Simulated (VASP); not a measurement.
Write the native input for VASP 6.6.1 that does the following.

- Task: single point
- Functional: PBE
- Potentials or basis: VASP PAW PBE potentials, release 64 (Zn, Se)
- Cutoff: 500 eV
- k mesh: 8 × 8 × 8
- Occupations: gaussian, width 0.02 eV
- Spin: no spin polarisation
- Dipole correction: no
- Further INCAR settings: ALGO = Normal; EDIFF = 1e-06; NBANDS = 16

The structure of ZnSe lies in POSCAR:

```
ZnSe
1.0
    0.0000000000      2.8658805868      2.8658805868
    2.8658805868      0.0000000000      2.8658805868
    2.8658805868      2.8658805868      0.0000000000
Zn Se
1 1
Direct
    0.0000000000      0.0000000000      0.0000000000
    0.7500000000      0.7500000000      0.7500000000
```

One way to write it, as run:

INCAR

```
PREC = Accurate
ENCUT = 500
EDIFF = 1E-6
ISMEAR = 0
SIGMA = 0.02
LREAL = F
LASPH = T
NELM = 120
ALGO = Normal
ISIF = 2
LWAVE = F
LCHARG = T
GGA = PE
LELF = T
LVHAR = T
NBANDS = 16
GGA_COMPAT = F
```

KPOINTS

```
Automatic mesh
0
Gamma
  8 8 8
```

Potentials or basis: VASP PAW PBE potentials, release 64 (Zn, Se).

The run is started by

```console
$ cat potpaw_PBE.64/Zn/POTCAR potpaw_PBE.64/Se/POTCAR > POTCAR
$ mpirun -np 1 vasp_std > vasp.out
```

It gave:

```yaml
Pressure: 0.2 GPa
Band_gap_on_the_k_mesh: 1.16 eV
```

It took 27 s on 1 thread of Intel Xeon 8481C, on a shared host, peak memory 0.17 GiB.
